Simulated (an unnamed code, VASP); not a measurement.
## Sr in VASP and in the unnamed code

```
Sr
1.0
     0.00000    3.28574    2.79896
     3.28574    0.00000    2.79896
     3.28574    3.28574    0.00000
Sr
1
Direct
  0.00000 0.00000 0.00000
```

Change from the starting cell: strain +0.080 along x and y, -0.080 along z, atoms carried along.

Alike in both runs: task single point; functional PBE; k mesh 14 × 14 × 14; occupations gaussian, width 0.15 eV; no spin polarisation.

|  | VASP | unnamed code |
| --- | --- | --- |
| version | VASP 6.6.1 | unnamed code |
| potentials or method | VASP PAW PBE potentials, release 64 (Sr_sv) | scalar-relativistic, plane waves, PAW |
| plane-wave cutoff (eV) | 520 | 420 |
| valence electrons in the cell | 10 | 10 |

```csv
,VASP,unnamed code,unnamed code less VASP
gap on the k mesh at the Fermi level (eV),none,none,-
pressure (GPa),-1.0,-1.0,0.00
"traceless stress, the component that is largest in VASP (GPa)",0.15,0.15,+0.001
```

A gap of «none» marks a metal or a gap that the smearing closes.
